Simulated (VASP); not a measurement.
Here is a VASP 6.6.1 calculation.

The input INCAR:

```
  ALGO = Normal
  EDIFF = 1E-6
  EDIFFG = -0.005
  ENCUT = 600
  GGA = PS
  IBRION = 2
  ISIF = 3
  ISMEAR = -1
  LASPH = True
  LCHARG = False
  LREAL = False
  LWAVE = False
  NELM = 60
  NSW = 32
  PREC = Accurate
  PSTRESS = 2900.0
  SIGMA = 0.05
```

KPOINTS

```
k-points
0
Gamma
  26 26 26
```

File POSCAR:

```
Be
1.0
    0.0000000000      1.2391091844      1.2391091844
    1.2391091844      0.0000000000      1.2391091844
    1.2391091844      1.2391091844      0.0000000000
Be
1
Direct
    0.0000000000      0.0000000000      0.0000000000
```

Potentials or basis: VASP PAW PBE potentials, release 64 (Be).

Launch:

```sh
$ cat potpaw_PBE.64/Be/POTCAR > POTCAR
$ mpirun -np 1 vasp_std > vasp.out
```

Question: Estimate the relaxed cell.

Answer: a = 1.754 Å, b = 1.754 Å, c = 1.754 Å, α = 60.00°, β = 60.00°, γ = 60.00°.

Question: What does it give for the space group after relaxing (to 0.1 Å)?

Answer: Fm-3m (No. 225).

Question: Predict the relaxed volume.

Answer: 3.82 Å³/atom.

The path:
```tsv
step	energy change (eV)	largest force (eV/Å)	pressure (GPa)	volume (Å³)
1	0.0000	0.0000	293.04	3.81
2	-0.0719	0.0000	283.83	3.84
3	-0.0235	0.0000	290.02	3.82
```

Caveat: the cell is relaxed towards a set pressure, so the run minimises the enthalpy, not the energy; the PAW data sets were made with another functional, which shifts forces and pressure a little.

Timing: the PBEsol cell relaxation behind this needed 3.9 s of wall time on one MPI rank of Intel Xeon 6975P-C (Granite Rapids). The host was shared with other jobs, which can slow a run.
